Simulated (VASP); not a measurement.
Wanted: the native input for a VASP 6.6.1 run.

```
Task                   : electric field gradients
Functional             : PBE
Potentials or basis    : VASP PAW PBE potentials, release 64 (Zr_sv)
Cutoff                 : 400 eV
k mesh                 : 10 × 10 × 10
Occupations            : fermi-dirac, width 0.05 eV
Spin                   : no spin polarisation
Dipole correction      : no
Further INCAR settings : ALGO = Normal; EDIFF = 1e-08; NBANDS = 19
```

The structure of Zr lies in POSCAR:

```
Zr
1.0
    0.0000000000      3.0962301534      3.0962301534
    3.0962301534      0.0000000000      3.0962301534
    3.0962301534      3.0962301534      0.0000000000
Zr
2
Direct
    0.0000000000      0.0000000000      0.0000000000
    0.2500000000      0.2500000000      0.2500000000
```

This cell differs from its parent crystal: volume scaled by 0.96.

The input as run:

INCAR

```
PREC = Accurate
ENCUT = 400
EDIFF = 1E-8
ISMEAR = -1
SIGMA = 0.05
LREAL = F
LASPH = T
NELM = 120
ALGO = Normal
ISIF = 2
LWAVE = F
LCHARG = F
GGA = PE
LEFG = T
NBANDS = 19
GGA_COMPAT = F
```

KPOINTS

```
regular mesh
0
Gamma
  10 10 10
```

Potentials or basis: VASP PAW PBE potentials, release 64 (Zr_sv).

The run is started by

```console
$ cat potpaw_PBE.64/Zr_sv/POTCAR > POTCAR
$ mpirun -np 1 vasp_std > vasp.out
```

It gave:

```
Pressure               : 1.6 GPa
Band gap on the k mesh : zero (band 12 reaches 6.01 eV, above the bottom of band 13 at 5.77 eV)
```

Caveat: without QUAD_EFG the Cq values of the log hold for a quadrupole moment of 1 mb, not for the nuclei.

Run time: 100 s on 1 thread of Intel Xeon 8259CL (shared host), peak memory 0.18 GiB.
